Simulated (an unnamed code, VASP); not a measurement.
MoS2 in VASP and in the unnamed code

The input INCAR:

```
PREC     = Accurate       # precision mode
ENCUT    = 400            # plane-wave cutoff, eV
EDIFF    = 1E-6           # SCF threshold, eV
ISMEAR   = 0              # smearing method
SIGMA    = 0.01           # smearing width, eV
LREAL    = F              # projectors in reciprocal space
LASPH    = T              # aspherical terms in the spheres
NELM     = 120            # most SCF steps
ALGO     = Normal         # electronic algorithm
ISIF     = 2              # what is computed and relaxed
LWAVE    = F              # write WAVECAR
LCHARG   = T              # write CHGCAR
LDIPOL   = T            
IDIPOL   = 3            
DIPOL    = 0.5 0.5 0.323
LELF     = T              # ELF
LVHAR    = T            
LVACPOTAV= T            
NBANDS   = 35             # bands
GGA_COMPAT= F            
NELMDL   = -8
```

File KPOINTS:

```
regular mesh
0
Gamma
  6 6 1
```

Contents of POSCAR:

```
MoS2
1.0
    3.1724071981      0.0000000000      0.0000000000
   -1.5862035991      2.7473852247      0.0000000000
    0.0000000000      0.0000000000     43.3800358432
Mo S
2 4
Direct
    0.3333333333      0.6666666667      0.2508844385
    0.6666666667      0.3333333333      0.3945737650
    0.6666666667      0.3333333333      0.2867569970
    0.6666666667      0.3333333333      0.2150308747
    0.3333333333      0.6666666667      0.4304273288
    0.3333333333      0.6666666667      0.3587012064
```

Input for the unnamed code:

```yaml
crystal:
  lattice:
    - [3.1724071981, 0.0, 0.0]
    - [-1.5862035991, 2.7473852247, 0.0]
    - [0.0, 0.0, 43.3800358432]
  atoms:
    - { symbol: Mo, position: [0.3333333333, 0.6666666667, 0.2508844385] }
    - { symbol: S, position: [0.6666666667, 0.3333333333, 0.286756997] }
    - { symbol: S, position: [0.6666666667, 0.3333333333, 0.2150308747] }
    - { symbol: Mo, position: [0.6666666667, 0.3333333333, 0.394573765] }
    - { symbol: S, position: [0.3333333333, 0.6666666667, 0.4304273288] }
    - { symbol: S, position: [0.3333333333, 0.6666666667, 0.3587012064] }
  periodic: [true, true, false]
kpoints:
  mp_grid: { grid: [6, 6, 1] }
hamiltonian:
  xc: lda
scf:
  occupations: { method: fixed }
output:
  optics:
    e_range: [0.5, 15]
    de: 0.1
    sigma: 0.05
    scissors: 0.3
    scheme: gaussian
    bands: scf
```

Alike in both runs: task single point; functional LDA; k mesh 6 × 6 × 1; no spin polarisation.

```csv
,VASP,unnamed code
version,VASP 6.6.1,unnamed code
potentials or method,"VASP PAW LDA potentials, release 64 (Mo_sv, S)","plane waves, PAW"
plane-wave cutoff (eV),400,420
occupations,"gaussian, width 0.01 eV",fixed
valence electrons in the cell,52,52
```

|  | VASP | unnamed code | unnamed code less VASP |
| --- | --- | --- | --- |
| gap on the k mesh at the Fermi level (eV) | 1.22 | 1.21 | -0.013 |

LDA's correlation is that of Perdew and Zunger in VASP and of Perdew and Wang (1992) in the unnamed code.

Time and hardware:

- unnamed code: 12 s of wall time on 4 threads of an Intel Xeon Platinum 8488C (Sapphire Rapids), started by `dft run input.yaml --threads 4 --pin off --max-ram 5529MiB --backend cpu --events-out ev --progress --plain --runs-dir out`.

Each run was timed once on a shared host, so it is rough. A run may also have computed things that aren't shown. The unnamed code was a development build. These times show the scale of the cost.
